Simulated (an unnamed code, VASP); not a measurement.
**Cs: VASP beside the unnamed code**

```xyz
1
Lattice="-2.7501 2.7501 4.0972 2.7501 -2.7501 4.0972 2.7501 2.7501 -4.0972" Properties=species:S:1:pos:R:3 pbc="T T T"
Cs    0.0000    0.0000    0.0000
```

Alike in both runs: task relaxation of cell and atoms; functional PBEsol; dispersion D3(BJ); k mesh 7 × 7 × 7; occupations methfessel-paxton of order 1, width 0.15 eV; no spin polarisation.

|  | VASP | unnamed code |
| --- | --- | --- |
| version | VASP 6.6.1 | unnamed code |
| potentials or method | VASP PAW PBE potentials, release 64 (Cs_sv), cutoff 500 eV | plane waves, PAW |
| valence electrons in the cell | 9 | 9 |

|  | VASP | unnamed code | unnamed code less VASP |
| --- | --- | --- | --- |
| relaxed volume (Å³/atom) | 98.79 | 99.26 | +0.467 |
| relaxed cell length with the largest relative difference (Å) | 5.191 | 5.222 | +0.0314 |

VASP's potentials were made for PBE, not for PBEsol.

Spin-orbit coupling is off throughout. Noted on VASP's run: the volume moved by over 15 %.
